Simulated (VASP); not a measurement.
# Y (Fd-3m) in VASP: notebook, part 2 of 2

VASP 6.6.1. The steps go on from the part before.

### Step 6. Single point, PBE, collinear spin

Contents of INCAR:

```
SYSTEM = Y
  PREC = Accurate
  ENCUT = 520
  EDIFF = 1E-7
  ISMEAR = -1
  SIGMA = 0.05
  LREAL = .FALSE.
  LASPH = .TRUE.
  NELM = 150
  ALGO = Normal
  ISIF = 2
  LWAVE = .FALSE.
  LCHARG = .FALSE.
  ISPIN = 2
  MAGMOM = 1 1
  LORBIT = 11
  LMAXMIX = 4
  GGA = PE
  NBANDS = 22
```

Contents of KPOINTS:

```
Automatic mesh
0
G
  13 13 13
  0 0 0
```

Contents of POSCAR:

```
Y
1.0
    0.0000000000      3.5250842775      3.5250842775
    3.5250842775      0.0000000000      3.5250842775
    3.5250842775      3.5250842775      0.0000000000
Y
2
Direct
    0.1250000000      0.1250000000      0.1250000000
    0.8750000000      0.8750000000      0.8750000000
```

Potentials or basis: VASP PAW PBE potentials, release 64 (Y_sv).

Launch:

```console
> cat potpaw_PBE.64/Y_sv/POTCAR > POTCAR
> mpirun -np 1 vasp_std > vasp.out
```

OUTCAR:

```text
SYSTEM = Y
   PREC = Accurate
   ENCUT = 520
   EDIFF = 1E-7
   ISMEAR = -1
   LREAL = .FALSE.
   LASPH = .TRUE.
   NELM = 150
   ISIF = 2
   ISPIN = 2
   LORBIT = 11
   GGA = PE

 ion  position               nearest neighbor table
   1  0.125  0.125  0.125-   2 3.05   2 3.05   2 3.05   2 3.05
   2  0.875  0.875  0.875-   1 3.05   1 3.05   1 3.05   1 3.05

  LATTYP: Found a face centered cubic cell.
 ALAT       =     7.0501685550

  Lattice vectors:

 A1 = (   0.0000000000,   3.5250842775,   3.5250842775)
 A2 = (   3.5250842775,   0.0000000000,   3.5250842775)
 A3 = (   3.5250842775,   3.5250842775,   0.0000000000)

Analysis of symmetry for initial positions (statically):
=====================================================================
 Subroutine PRICEL returns:
 Original cell was already a primitive cell.

 Routine SETGRP: Setting up the symmetry group for a
 face centered cubic supercell.

 Subroutine GETGRP returns: Found 48 space group operations
 (whereof 12 operations were pure point group operations)
 out of a pool of 48 trial point group operations.

The static configuration has the point symmetry D_3d.
 The point group associated with its full space group is O_h .

Analysis of symmetry for dynamics (positions and initial velocities):
=====================================================================
 Subroutine PRICEL returns:
 Original cell was already a primitive cell.

 Routine SETGRP: Setting up the symmetry group for a
 face centered cubic supercell.

 Subroutine GETGRP returns: Found 48 space group operations
 (whereof 12 operations were pure point group operations)
 out of a pool of 48 trial point group operations.

The dynamic configuration has the point symmetry D_3d.
 The point group associated with its full space group is O_h .

Analysis of structural, dynamic, and magnetic symmetry:
=====================================================================
 Subroutine PRICEL returns:
 Original cell was already a primitive cell.

 Routine SETGRP: Setting up the symmetry group for a
 face centered cubic supercell.

 Subroutine GETGRP returns: Found 48 space group operations
 (whereof 12 operations were pure point group operations)
 out of a pool of 48 trial point group operations.

The overall configuration has the point symmetry D_3d.
 The point group associated with its full space group is O_h .

 Subroutine INISYM returns: Found 48 space group operations
 (whereof 12 operations are pure point group operations),
 and found     1 'primitive' translations

----------------------------------------------------------------------------------------

                                     Primitive cell

  volume of cell :      87.6069

  direct lattice vectors                    reciprocal lattice vectors
     0.000000000  3.525084277  3.525084277    -0.141840580  0.141840580  0.141840580
     3.525084277  0.000000000  3.525084277     0.141840580 -0.141840580  0.141840580
     3.525084277  3.525084277  0.000000000     0.141840580  0.141840580 -0.141840580

  length of vectors
     4.985221994  4.985221994  4.985221994     0.245675092  0.245675092  0.245675092

  position of ions in fractional coordinates (direct lattice)
     0.125000000  0.125000000  0.125000000
     0.875000000  0.875000000  0.875000000

  ion indices of the primitive-cell ions
   primitive index   ion index
                 1           1
                 2           2

[... 70 lines left out ...]
   NELM   =    150;   NELMIN=  2; NELMDL= -5     # of ELM steps
   EDIFF  = 0.1E-06   stopping-criterion for ELM
   LREAL  =      F    real-space projection
   EDIFFG = 0.1E-05   stopping-criterion for IOM
   NSW    =      0    number of steps for IOM
   IBRION =     -1    ionic relax: 0-MD 1-quasi-New 2-CG
   NFREE  =      0    steps in history (QN), initial steepest desc. (CG)
   ISIF   =      2    stress and relaxation
   ISYM   =      2    0-nonsym 1-usesym 2-fastsym
   POTIM  = 0.5000    time-step for ionic-motion
   TEBEG  =    0.0;   TEEND  =   0.0 temperature during run
   PSTRESS=    0.0 pullay stress
   NELECT =      22.0000    total number of electrons
   NUPDOWN=      -1.0000    fix difference up-down
   EMIN   =  10.00;   EMAX   =-10.00  energy-range for DOS
   EFERMI =   0.00;   METHOD = LEGACY
   ISMEAR =    -1;   SIGMA  =   0.05  broadening in eV -4-tet -1-fermi 0-gaus
   EFERMI_NEDOS =   21; number of points for ismear=-14 and -15
   IALGO  =     38    algorithm
   IMIX   =      4    mixing-type and parameters
     AMIX     =   0.40;   BMIX     =  1.00
     AMIX_MAG =   1.60;   BMIX_MAG =  1.00
  volume/ion in A,a.u.               =      43.80       295.60
  Fermi-wavevector in a.u.,A,eV,Ry     =   1.032848  1.951799 14.514342  1.066774
  Thomas-Fermi vector in A             =   2.167065
   LORBIT       =     11    0 simple, 1 ext, 2 COOP (PROOUT), +10 PAW based schemes
   GGA     = PE    functional components
   LHFCALC =     F    Hartree Fock is set to
   AEXX    =    0.0000 exact exchange contribution
   IVDW    =     0    specifies the selected vdW correction
   LEPSILON=     F    determine dielectric tensor
   LRPA    =     F    only Hartree local field effects (RPA)
 spin polarized calculation
  energy-cutoff  :      520.00
  volume of cell :       87.61
 maximum number of plane-waves:      2397
 NGX is ok and might be reduce to    40

 number of electron      22.0000001 magnetization       0.0001244

 Free energy of the ion-electron system (eV)
  ---------------------------------------------------
  ext. energy  EPLUGINS =         0.00000000
  ---------------------------------------------------
  free energy    TOTEN  =        -8.92216603 eV

  energy without entropy =       -8.88470123  energy(sigma->0) =       -8.90343363

 E-fermi :   1.3515     XC(G=0):  -8.1695

 val. band max:        1.3448703911   @ k =   0.3077   0.0769   0.0000
 cond. band min:       1.3635201481   @ k =   0.0769   0.0769   0.0000
 fundamental gap:      0.0186497570
 Fermi energy:         1.3515152513

 spin component 1

 k-point     1 :       0.0000    0.0000    0.0000
  band No.  band energies     occupation
      1     -41.9741      1.00000
      2     -41.7019      1.00000
      3     -22.1640      1.00000
      4     -22.1640      1.00000
      5     -22.1640      1.00000
      6     -21.5733      1.00000
[... 589 lines left out ...]
     21       7.8966      0.00000
     22       7.9533      0.00000

 [... further k-points ...]

 spin component 2

 k-point     1 :       0.0000    0.0000    0.0000
  band No.  band energies     occupation
      1     -41.9741      1.00000
      2     -41.7019      1.00000
      3     -22.1639      1.00000
      4     -22.1639      1.00000
      5     -22.1639      1.00000
      6     -21.5732      1.00000
[... 589 lines left out ...]
     21       7.8966      0.00000
     22       7.9533      0.00000

 [... further k-points ...]

------------------------ aborting loop because EDIFF is reached ----------------------------------------

  FORCE on cell =-STRESS in cart. coord.  units (eV):
  Direction    XX          YY          ZZ          XY          YZ          ZX
  --------------------------------------------------------------------------------------
  -------------------------------------------------------------------------------------
  Total       -0.0143850     -0.0143850     -0.0143850     -0.0000000     -0.0000000      0.0000000
  in kB       -0.2630772     -0.2630772     -0.2630772     -0.0000000     -0.0000000      0.0000000
  external PRESSURE =      -0.2630772 kB  Pullay stress =       0.0000000 kB

 VOLUME and BASIS-vectors are now :
 -----------------------------------------------------------------------------
  energy-cutoff  :      520.00
  volume of cell :       87.61
      direct lattice vectors                 reciprocal lattice vectors
     0.000000000  3.525084277  3.525084277    -0.141840580  0.141840580  0.141840580
     3.525084277  0.000000000  3.525084277     0.141840580 -0.141840580  0.141840580
     3.525084277  3.525084277  0.000000000     0.141840580  0.141840580 -0.141840580

 POSITION                                       TOTAL-FORCE (eV/Angst)
 -----------------------------------------------------------------------------------
      0.88127      0.88127      0.88127        -0.000000      0.000000     -0.000000
      6.16890      6.16890      6.16890         0.000000     -0.000000      0.000000
 -----------------------------------------------------------------------------------
    total drift:                                0.000000      0.000000     -0.000000

  FREE ENERGIE OF THE ION-ELECTRON SYSTEM (eV)
  ---------------------------------------------------
  free  energy   TOTEN  =        -8.9221660341 eV

  energy  without entropy=       -8.8847012295  energy(sigma->0) =       -8.90343363

 total charge

# of ion       s       p       d       f       tot
--------------------------------------------------
    1        2.320   6.043   1.097   0.010   9.470
    2        2.320   6.043   1.097   0.010   9.470
--------------------------------------------------
tot          4.639  12.085   2.194   0.021  18.939

 magnetization (x)

# of ion       s       p       d       f       tot
--------------------------------------------------
    1        0.000   0.000   0.000   0.000   0.000
    2        0.000   0.000   0.000   0.000   0.000
--------------------------------------------------
tot          0.000   0.000   0.000   0.000   0.000
```

OSZICAR:

```text
N       E                     dE             d eps       ncg     rms          rms(c)
DAV:   1     0.969446812971E+02    0.96945E+02   -0.10486E+04  7400   0.905E+02
DAV:   2     0.199658597734E+00   -0.96745E+02   -0.94152E+02  9066   0.227E+02
DAV:   3    -0.874757714436E+01   -0.89472E+01   -0.85790E+01 13640   0.368E+01
[... 11 lines left out ...]
DAV:  15    -0.892216348931E+01   -0.43932E-05   -0.41830E-06 10426   0.865E-03    0.159E-02
DAV:  16    -0.892216492134E+01   -0.14320E-05   -0.29868E-06  8730   0.844E-03    0.533E-03
DAV:  17    -0.892216545051E+01   -0.52917E-06   -0.95594E-07 10094   0.416E-03    0.314E-03
DAV:  18    -0.892216576299E+01   -0.31248E-06   -0.24723E-07  7676   0.217E-03    0.155E-03
DAV:  19    -0.892216602061E+01   -0.25761E-06   -0.16782E-07  7080   0.193E-03    0.656E-04
DAV:  20    -0.892216603414E+01   -0.13537E-07   -0.11771E-08  4320   0.688E-04
   1 F= -.89221660E+01 E0= -.89034336E+01  d E =-.374648E-01  mag=     0.0001
```

stdout:

```text
POSCAR found type information on POSCAR Y
 POSCAR found :  1 types and       2 ions
 scaLAPACK will be used
 LDA part: xc-table for (Slater+PW92), standard interpolation
 POSCAR, INCAR and KPOINTS ok, starting setup
 FFT: planning ... GRIDC
 FFT: planning ... GRID_SOFT
 FFT: planning ... GRID
 WAVECAR not read
 entering main loop
```

Wall time 10 min (1 thread of Intel Xeon Platinum 8488C (Sapphire Rapids), shared host); peak memory 0.45 GiB.

What came out:

```
Free energy                                           : -8.9222 eV
Pressure                                              : 0.0 GPa
Band gap on the k mesh                                : zero (filled and empty bands overlap)
Net moment                                            : 0.00 μB per cell
Valence electrons inside the program's atomic spheres : Y 9.47
```

### Step 7. The runs side by side

| cell | k mesh | gap on the mesh (eV) | pressure (GPa) | moment (μB) |
| --- | --- | --- | --- | --- |
| a = 4.985 Å, angles 60.0°, 2 atoms | 13 × 13 × 13 | none | 0.0 | 0.00 |
| a = 5.051 Å, angles 60.0°, 2 atoms | 13 × 13 × 13 | none | -0.3 | 0.00 |
| a = 5.115 Å, angles 60.0°, 2 atoms | 9 × 9 × 9 | none | -0.5 | 0.00 |
| a = 5.177 Å, angles 60.0°, 2 atoms | 9 × 9 × 9 | none | -0.6 | 0.00 |

Alike in all rows: task single point; level PBE; potentials or basis VASP PAW PBE potentials, release 64 (Y_sv); spin collinear; cutoff (eV) 520; smearing fermi-dirac 0.05 eV.

Total energies depend on the potentials used, so only differences within one code and one set of settings carry meaning.

The gap in the log of VASP goes by the Fermi energy; the results here count the filled bands.